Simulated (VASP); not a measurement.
# Pb (Fm-3m) in VASP: notebook

Pb is run at these levels: PBEsol; tasks: single point.

Everything below comes from runs of VASP 6.6.1. Logs are shortened: lines on timing, memory, paths and dates and some standing lists are left out, and cuts for length are marked.

## 1. The cell of the first run

It takes space group Fm-3m (No. 225, cubic). Conventional cell: a = 4.462 Å, b = 4.462 Å, c = 4.462 Å, α = 90.00°, β = 90.00°, γ = 90.00°. Within 4.2 Å of Pb (site symmetry m-3m) lie 12 Pb at 3.15 Å.

## 2. Single point, PBEsol

INCAR reads:

```
PREC = Accurate
ENCUT = 500
EDIFF = 1E-6
ISMEAR = 0
SIGMA = 0.1
LREAL = False
LASPH = True
NELM = 120
ALGO = Normal
ISIF = 2
LWAVE = False
LCHARG = False
GGA = PS
NBANDS = 13
GGA_COMPAT = False
```

KPOINTS reads:

```
Automatic mesh
0
Gamma
  15 15 15
```

POSCAR reads:

```
Pb
1.0
    0.0000000000      2.2307764546      2.2307764546
    2.2307764546      0.0000000000      2.2307764546
    2.2307764546      2.2307764546      0.0000000000
Pb
1
Direct
    0.0000000000      0.0000000000      0.0000000000
```

Potentials or basis: VASP PAW PBE potentials, release 64 (Pb_d).

Command:

```console
$ cat potpaw_PBE.64/Pb_d/POTCAR > POTCAR
$ mpirun -np 1 vasp_std > vasp.out
```

OUTCAR:

```text
PREC = Accurate
   ENCUT = 500
   EDIFF = 1E-6
   ISMEAR = 0
   LREAL = False
   LASPH = True
   NELM = 120
   ISIF = 2
   GGA = PS

 ion  position               nearest neighbor table
   1  0.000  0.000  0.000-

  LATTYP: Found a face centered cubic cell.
 ALAT       =     4.4615529092

  Lattice vectors:

 A1 = (   0.0000000000,   2.2307764546,   2.2307764546)
 A2 = (   2.2307764546,   0.0000000000,   2.2307764546)
 A3 = (   2.2307764546,   2.2307764546,   0.0000000000)

Analysis of symmetry for initial positions (statically):
=====================================================================
 Subroutine PRICEL returns:
 Original cell was already a primitive cell.

 Routine SETGRP: Setting up the symmetry group for a
 face centered cubic supercell.

 Subroutine GETGRP returns: Found 48 space group operations
 (whereof 48 operations were pure point group operations)
 out of a pool of 48 trial point group operations.

The static configuration has the point symmetry O_h .

Analysis of symmetry for dynamics (positions and initial velocities):
=====================================================================
 Subroutine PRICEL returns:
 Original cell was already a primitive cell.

 Routine SETGRP: Setting up the symmetry group for a
 face centered cubic supercell.

 Subroutine GETGRP returns: Found 48 space group operations
 (whereof 48 operations were pure point group operations)
 out of a pool of 48 trial point group operations.

The dynamic configuration has the point symmetry O_h .

 Subroutine INISYM returns: Found 48 space group operations
 (whereof 48 operations are pure point group operations),
 and found     1 'primitive' translations

----------------------------------------------------------------------------------------

                                     Primitive cell

  volume of cell :      22.2023

  direct lattice vectors                    reciprocal lattice vectors
     0.000000000  2.230776455  2.230776455    -0.224137205  0.224137205  0.224137205
     2.230776455  0.000000000  2.230776455     0.224137205 -0.224137205  0.224137205
     2.230776455  2.230776455  0.000000000     0.224137205  0.224137205 -0.224137205

  length of vectors
     3.154794317  3.154794317  3.154794317     0.388217027  0.388217027  0.388217027

  position of ions in fractional coordinates (direct lattice)
     0.000000000  0.000000000  0.000000000

  ion indices of the primitive-cell ions
   primitive index   ion index
                 1           1

----------------------------------------------------------------------------------------

 KPOINTS: Automatic mesh

Automatic generation of k-mesh.
 Grid dimensions read from file:
 generate k-points for:   15   15   15

 Generating k-lattice:

  Cartesian coordinates                     Fractional coordinates (reciprocal lattice)
    -0.014942480  0.014942480  0.014942480     0.066666667  0.000000000  0.000000000
     0.014942480 -0.014942480  0.014942480     0.000000000  0.066666667  0.000000000
     0.014942480  0.014942480 -0.014942480     0.000000000  0.000000000  0.066666667

  Length of vectors
     0.025881135  0.025881135  0.025881135

  Shift w.r.t. Gamma in fractional coordinates (k-lattice)
     0.000000000  0.000000000  0.000000000

 Subroutine IBZKPT returns following result:
 ===========================================

 Found    120 irreducible k-points:

 Following reciprocal coordinates:
            Coordinates               Weight
  0.000000  0.000000  0.000000      1.000000
  0.066667  0.000000  0.000000      8.000000
  0.133333  0.000000  0.000000      8.000000
  0.200000  0.000000  0.000000      8.000000
  0.266667  0.000000  0.000000      8.000000
  0.333333  0.000000  0.000000      8.000000
[... 16 lines left out ...]
  0.133333  0.133333  0.000000      6.000000
  0.200000  0.133333  0.000000     24.000000
 [... further k-points ...]
   k-points           NKPTS =    120   k-points in BZ     NKDIM =    120   number of bands    NBANDS=     13
   number of dos      NEDOS =    301   number of ions     NIONS =      1
   total plane-waves  NPLWV =  13824
   dimension x,y,z NGX =    24 NGY =   24 NGZ =   24
   dimension x,y,z NGXF=    48 NGYF=   48 NGZF=   48
   ions per type =               1
   NGX,Y,Z   is equivalent  to a cutoff of  12.65, 12.65, 12.65 a.u.
   NGXF,Y,Z  is equivalent  to a cutoff of  25.29, 25.29, 25.29 a.u.
 SYSTEM =  unknown system
   PREC   = accura    normal or accurate (medium, high low for compatibility)
   ISTART =      0    job   : 0-new  1-cont  2-samecut
   ICHARG =      2    charge: 1-file 2-atom 10-const
   ISPIN  =      1    spin polarized calculation?
   LNONCOLLINEAR =      F non collinear calculations
   LSORBIT =      F    spin-orbit coupling
   LASPH  =      T    aspherical Exc in radial PAW
   ENCUT  =  500.0 eV  36.75 Ry    6.06 a.u.   5.75  5.75  5.75*2*pi/ulx,y,z
   NELM   =    120;   NELMIN=  2; NELMDL= -5     # of ELM steps
   EDIFF  = 0.1E-05   stopping-criterion for ELM
   LREAL  =      F    real-space projection
   EDIFFG = 0.1E-04   stopping-criterion for IOM
   NSW    =      0    number of steps for IOM
   IBRION =     -1    ionic relax: 0-MD 1-quasi-New 2-CG
   NFREE  =      0    steps in history (QN), initial steepest desc. (CG)
   ISIF   =      2    stress and relaxation
   ISYM   =      2    0-nonsym 1-usesym 2-fastsym
   POTIM  = 0.5000    time-step for ionic-motion
   TEBEG  =    0.0;   TEEND  =   0.0 temperature during run
   PSTRESS=    0.0 pullay stress
   NELECT =      14.0000    total number of electrons
   NUPDOWN=      -1.0000    fix difference up-down
   EMIN   =  10.00;   EMAX   =-10.00  energy-range for DOS
   EFERMI =   0.00;   METHOD = LEGACY
   ISMEAR =     0;   SIGMA  =   0.10  broadening in eV -4-tet -1-fermi 0-gaus
   EFERMI_NEDOS =   21; number of points for ismear=-14 and -15
   IALGO  =     38    algorithm
   IMIX   =      4    mixing-type and parameters
     AMIX     =   0.40;   BMIX     =  1.00
     AMIX_MAG =   1.60;   BMIX_MAG =  1.00
  volume/ion in A,a.u.               =      22.20       149.83
  Fermi-wavevector in a.u.,A,eV,Ry     =   1.403842  2.652876 26.813973  1.970771
  Thomas-Fermi vector in A             =   2.526463
   LORBIT       =      0    0 simple, 1 ext, 2 COOP (PROOUT), +10 PAW based schemes
   GGA     = PS    functional components
   LHFCALC =     F    Hartree Fock is set to
   AEXX    =    0.0000 exact exchange contribution
   IVDW    =     0    specifies the selected vdW correction
   LEPSILON=     F    determine dielectric tensor
   LRPA    =     F    only Hartree local field effects (RPA)
 non-spin polarized calculation
 Gauss-broadening in eV      SIGMA  =   0.10
  energy-cutoff  :      500.00
  volume of cell :       22.20
 maximum number of plane-waves:       576
   NGX = 11   NGY = 11   NGZ = 11

 number of electron      14.0000000 magnetization

 Free energy of the ion-electron system (eV)
  ---------------------------------------------------
  ext. energy  EPLUGINS =         0.00000000
  ---------------------------------------------------
  free energy    TOTEN  =        -3.45875712 eV

  energy without entropy =       -3.45654206  energy(sigma->0) =       -3.45764959

 E-fermi :  11.4769     XC(G=0): -11.9334

 val. band max:       11.3613450930   @ k =   0.3333   0.1333   0.0000
 cond. band min:      11.4883320190   @ k =  -0.4000   0.3333   0.1333
 fundamental gap:      0.1269869260
 Fermi energy:        11.4768672459

 k-point     1 :       0.0000    0.0000    0.0000
  band No.  band energies     occupation
      1      -6.2512      2.00000
      2      -6.2512      2.00000
      3      -6.2512      2.00000
      4      -5.9000      2.00000
      5      -5.9000      2.00000
      6      -3.1628      2.00000
      7      20.9018      0.00000
      8      21.1597      0.00000
      9      21.1597      0.00000
     10      21.1597      0.00000
     11      26.3446      0.00000
     12      26.3446      0.00000
     13      26.3490      0.00000

 k-point     2 :       0.0667    0.0000    0.0000
  band No.  band energies     occupation
      1      -6.2548      2.00000
      2      -6.2359      2.00000
      3      -6.2359      2.00000
      4      -5.9023      2.00000
      5      -5.9023      2.00000
      6      -3.0468      2.00000
      7      19.7268      0.00000
      8      20.9647      0.00000
      9      21.0458      0.00000
     10      21.0458      0.00000
     11      26.1841      0.00000
     12      26.4739      0.00000
     13      26.4739      0.00000

 k-point     3 :       0.1333    0.0000    0.0000
  band No.  band energies     occupation
      1      -6.2689      2.00000
      2      -6.1993      2.00000
      3      -6.1993      2.00000
      4      -5.9013      2.00000
      5      -5.9013      2.00000
      6      -2.6928      2.00000
      7      17.1785      0.00000
      8      20.7305      0.00000
      9      20.7305      0.00000
     10      21.0331      0.00000
     11      25.5895      0.00000
     12      26.5198      0.00000
     13      26.5198      0.00000
[... 305 lines left out ...]
 k-point    23 :       0.1333    0.1333    0.0000
  band No.  band energies     occupation
      1      -6.3253      2.00000
      2      -6.1393      2.00000
      3      -6.1393      2.00000
      4      -5.9847      2.00000
      5      -5.8525      2.00000
      6      -2.5381      2.00000
      7      18.9625      0.00000
      8      18.9625      0.00000
      9      19.0325      0.00000
     10      20.3655      0.00000
     11      23.3275      0.00000
     12      27.6096      0.00000
     13      27.6109      0.00000

 k-point    24 :       0.2000    0.1333    0.0000
  band No.  band energies     occupation
      1      -6.3524      2.00000
      2      -6.0979      2.00000
      3      -6.0882      2.00000
      4      -6.0157      2.00000
      5      -5.8223      2.00000
      6      -2.0995      2.00000
      7      16.4777      0.00000
      8      18.2327      0.00000
      9      19.1092      0.00000
     10      20.8419      0.00000
     11      22.1019      0.00000
     12      27.5031      0.00000
     13      27.9016      0.00000

 [... further k-points ...]

------------------------ aborting loop because EDIFF is reached ----------------------------------------

  FORCE on cell =-STRESS in cart. coord.  units (eV):
  Direction    XX          YY          ZZ          XY          YZ          ZX
  --------------------------------------------------------------------------------------
  -------------------------------------------------------------------------------------
  Total        4.1432732      4.1432732      4.1432732      0.0000000      0.0000000      0.0000000
  in kB      298.9895435    298.9895435    298.9895435      0.0000000      0.0000000      0.0000000
  external PRESSURE =     298.9895435 kB  Pullay stress =       0.0000000 kB

 VOLUME and BASIS-vectors are now :
 -----------------------------------------------------------------------------
  energy-cutoff  :      500.00
  volume of cell :       22.20
      direct lattice vectors                 reciprocal lattice vectors
     0.000000000  2.230776455  2.230776455    -0.224137205  0.224137205  0.224137205
     2.230776455  0.000000000  2.230776455     0.224137205 -0.224137205  0.224137205
     2.230776455  2.230776455  0.000000000     0.224137205  0.224137205 -0.224137205

 POSITION                                       TOTAL-FORCE (eV/Angst)
 -----------------------------------------------------------------------------------
      0.00000      0.00000      0.00000        -0.000000     -0.000000      0.000000
 -----------------------------------------------------------------------------------
    total drift:                               -0.000000      0.000000     -0.000000

  FREE ENERGIE OF THE ION-ELECTRON SYSTEM (eV)
  ---------------------------------------------------
  free  energy   TOTEN  =        -3.4587571224 eV

  energy  without entropy=       -3.4565420637  energy(sigma->0) =       -3.45764959
```

Wall time 17 s (1 thread of Intel Xeon 8481C, shared host); peak memory 0.16 GiB.

What came out:

```yaml
Free_energy: -3.4588 eV
Pressure: 29.9 GPa
Band_gap_on_the_k_mesh: zero (bands 7 and 8 overlap by 11.97 eV)
```

Caveat: the cell stands under pressure; the PAW data sets were made with another functional, which shifts forces and pressure a little; spin-orbit coupling is left out, which moves the levels of the heavy elements.

## 3. Single point, PBEsol

This run uses another cell than the first one, of 23.70 Å³/atom.

INCAR reads:

```
  PREC = Accurate
  ENCUT = 500
  EDIFF = 1E-6
  ISMEAR = 0
  SIGMA = 0.1
  LREAL = False
  LASPH = True
  NELM = 120
  ALGO = Normal
  ISIF = 2
  LWAVE = False
  LCHARG = True
  GGA = PS
  LELF = True
  LVHAR = True
  NBANDS = 13
  GGA_COMPAT = False
```

KPOINTS is that of step 2.

POSCAR reads:

```
Pb
1.0
    0.0000000000      2.2797236184      2.2797236184
    2.2797236184      0.0000000000      2.2797236184
    2.2797236184      2.2797236184      0.0000000000
Pb
1
Direct
    0.0000000000      0.0000000000      0.0000000000
```

Potentials or basis: VASP PAW PBE potentials, release 64 (Pb_d).

Command:

```console
$ cat potpaw_PBE.64/Pb_d/POTCAR > POTCAR
$ mpirun -np 1 vasp_std > vasp.out
```

It took 17 s on 1 thread of Intel Xeon 8481C, shared host; peak memory 0.16 GiB.

Results (log left out):

```yaml
Free_energy: -3.6895 eV
Pressure: 19.9 GPa
Band_gap_on_the_k_mesh: zero (bands 7 and 8 overlap by 11.54 eV)
```

Levels at points of the mesh, in eV from the Fermi level:
```tsv
k point	band 3	band 4	band 5	band 6	band 7	band 8	band 9	band 10	band 11	band 12
(0.00, 0.00, 0.00)	-17.53	-17.24	-17.24	-13.96	9.21	9.21	9.21	9.54	14.21	14.30
```

Caveat: the cell stands under pressure; the PAW data sets were made with another functional, which shifts forces and pressure a little; spin-orbit coupling is left out, which moves the levels of the heavy elements.

The gap in the log of VASP goes by the Fermi energy; the results here count the filled bands.